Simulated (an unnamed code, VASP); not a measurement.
**Two plane-wave programs on Sr**

```
Sr
1.0
     0.00000    2.90289    2.90289
     2.90289    0.00000    2.90289
     2.90289    2.90289    0.00000
Sr
1
Direct
  0.00000 0.00000 0.00000
```

Alike in both runs: task single point; functional LDA; k mesh 8 × 8 × 8; occupations fermi-dirac, width 0.1 eV; no spin polarisation.

```csv
,VASP,unnamed code
version,VASP 6.6.1,unnamed code
potentials or method,"VASP PAW LDA potentials, release 64 (Sr_sv), cutoff 500 eV","plane waves (420 eV) with PAW, scalar-relativistic"
valence electrons in the cell,10,10
```

The unnamed code gave:

- pressure (GPa): 0.0

Which values does VASP return?

Pressure (GPa): -0.1.

LDA's correlation is that of Perdew and Zunger in VASP and of Perdew and Wang (1992) in the unnamed code.

Cost of the runs:

- unnamed code: 0.6 s of wall time on 2 threads of an Arm Neoverse V1, started by `dft run input.yaml --threads 2 --pin off --max-ram 5120MiB --backend cpu --events-out ev --progress --plain --runs-dir out`.

Each time is that of a single run on a host shared with other jobs, which can slow it. A time includes anything else that the run computed. The unnamed code was a development build.
